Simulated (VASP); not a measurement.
## PbS: elastic constants with LDA

The system is PbS.

```
Pb S
1.0
     2.07995   -5.99130    0.00000
     2.07995    5.99130    0.00000
     0.00000    0.00000    4.27932
Pb S
2 2
Cartesian
  2.0800 4.4268 1.0698
  2.0800 -4.4268 3.2095
  2.0800 1.7399 1.0698
  2.0800 -1.7399 3.2095
```

```
Program                   : VASP 6.6.1
Task                      : elastic constants
Functional                : LDA
Potentials or basis       : VASP PAW LDA potentials, release 64 (Pb_d, S)
Cutoff                    : 600 eV
k mesh                    : 5 × 5 × 5
Occupations               : gaussian, width 0.01 eV
Spin                      : no spin polarisation
Dipole correction         : no
Ions in elastic constants : relaxed
Further INCAR settings    : ALGO = Normal; EDIFF = 1e-08; NBANDS = 28; IBRION = 6; POTIM = 0.015; NSW = 1; ISIF = 3
```

```
Voigt bulk modulus                                      : 29 GPa
Highest phonon frequency at Γ, LO-TO splitting left out : 200 cm⁻¹
Most unstable mode                                      : 55i cm⁻¹
```

Phonon frequencies in cm⁻¹ (negative: imaginary):
| q point | frequencies |
| --- | --- |
| (0.000, 0.000, 0.000) | -55 -21 0 0 0 22 33 68 134 137 198 200 |

Elastic tensor in Voigt notation (GPa, in the Cartesian axes of the cell as first typed):
```
80 -2 37  0  0  0
-2 20  7  0  0  0
37  7 77  0  0  0
 0  0  0  9  0  0
 0  0  0  0 52  0
 0  0  0  0  0 -9
```

Clamped-ion elastic tensor (GPa):
```
 87  17  43   0   0   0
 17 106  17   0   0   0
 43  17  84   0   0   0
  0   0   0  19   0   0
  0   0   0   0  52   0
  0   0   0   0   0  14
```

Run time: 25 min on 1 thread of Intel(R) Xeon(R) 6975P-C (Granite Rapids), on a shared host, peak memory 0.45 GiB.

On the elastic constants: the pressures along x, y and z are −3.5, −3.0 and −3.8 GPa, from OUTCAR's first "in kB" line. By the convention of its IBRION = 6 tables, VASP leaves the pressure out of the nine constants of the upper-left block (C11, C12, …, C33). The slopes of stress against strain, which give the moduli and decide stability, include it. So each of those nine had the mean of the pressures along its two axes added, and the others, such as C44, are unchanged. For a stress that isn't hydrostatic this is approximate, and the constants may still be off by about 0.75 GPa. That makes C11 80 GPa in place of 83, and the Voigt bulk modulus 29 GPa in place of 32.

Caveat: the cell is under stress, which shifts elastic constants; some modes are imaginary; the elastic tensor has a negative eigenvalue, so either the cell is unstable as it stands or the mesh is too thin.
